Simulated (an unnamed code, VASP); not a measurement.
**One calculation of Te2Mo, two programs**

The input INCAR:

```
SYSTEM = Te2Mo
ALGO = Normal ; DIPOL = 0.5 0.5 0.408
EDIFF = 1E-7 ; ENCUT = 520
GGA = PE ; IDIPOL = 3
ISIF = 2 ; ISMEAR = 0
IVDW = 12 ; LASPH = .True.
LCHARG = .False. ; LDIPOL = .True.
LREAL = .False. ; LWAVE = .False.
NBANDS = 35 ; NELM = 100
PREC = Accurate ; SIGMA = 0.05
```

File KPOINTS:

```
k-points
0
Gamma
  9 9 1
  0 0 0
```

The input POSCAR:

```
Te2Mo
1.0
    3.5038818256      0.0000000000      0.0000000000
   -1.7519409128      3.0344506729      0.0000000000
    0.0000000000      0.0000000000     24.7677191314
Te Mo
4 2
Direct
    0.3333333333      0.6666666667      0.1816881069
    0.3333333333      0.6666666667      0.3284056769
    0.3333333333      0.6666666667      0.4870799568
    0.3333333333      0.6666666667      0.6337975269
    0.6666666667      0.3333333333      0.2550468919
    0.0000000000      1.0000000000      0.5604387419
```

Input for the unnamed code:

```yaml
crystal:
  lattice:
    - [3.5038818256, 0.0, 0.0]
    - [-1.7519409128, 3.0344506729, 0.0]
    - [0.0, 0.0, 24.7677191314]
  atoms:
    - { symbol: Te, position: [0.3333333333, 0.6666666667, 0.1816881069] }
    - { symbol: Mo, position: [0.6666666667, 0.3333333333, 0.2550468919] }
    - { symbol: Te, position: [0.3333333333, 0.6666666667, 0.3284056769] }
    - { symbol: Te, position: [0.3333333333, 0.6666666667, 0.4870799568] }
    - { symbol: Mo, position: [0.0, 1.0, 0.5604387419] }
    - { symbol: Te, position: [0.3333333333, 0.6666666667, 0.6337975269] }
basis:
  ecutwfc: 420
kpoints:
  mp_grid: { grid: [9, 9, 1] }
hamiltonian:
  xc: pbe
  pseudopotentials: { kind: paw, paw: { folder: soft_1 } }
  dispersion: d3bj
scf:
  occupations: { method: gaussian, width: 0.05 }
output:
  forces: true
  eigenvalues: true
efield:
  axis: 3
  dipole_correction: true
  ramp_width: 0.04
```

Alike in both runs: task single point; functional PBE; dispersion D3(BJ); k mesh 9 × 9 × 1; occupations gaussian, width 0.05 eV; no spin polarisation.

|  | VASP | unnamed code |
| --- | --- | --- |
| version | VASP 6.6.1 | unnamed code |
| potentials or method | VASP PAW PBE potentials, release 64 (Te, Mo_sv) | scalar-relativistic, plane waves, PAW |
| plane-wave cutoff (eV) | 520 | 420 |
| valence electrons in the cell | 52 | 92 |

```csv
,VASP,unnamed code,unnamed code less VASP
gap on the k mesh at the Fermi level (eV),1.16,1.16,-0.004
least direct gap on the mesh (eV),1.19,1.19,+0.001
rms of the force components (eV/Å),0.004,0.008,+0.0035
```

VASP's potentials hold 52 valence electrons a cell and the unnamed code's 92, so a difference there can come from the potentials and not from the codes.

Spin-orbit coupling is off throughout.

How long it took:

|  | unnamed code | VASP |
| --- | --- | --- |
| wall time | 20 s | not given |
| run on | 2 threads | 1 core |
| processor | Arm Neoverse N1 | Intel Xeon Platinum 8259CL (Skylake/Cascade Lake) |
| launch command | `dft run input.yaml --threads 2 --pin off --max-ram 6144MiB --backend cpu --events-out ev --progress --plain --runs-dir out` | `mpirun -np 1 vasp_std > vasp.out` |

Each run was timed once on a shared host, so it is rough. A run may also have computed things that aren't shown. The unnamed code was a development build. These times show the scale of the cost.
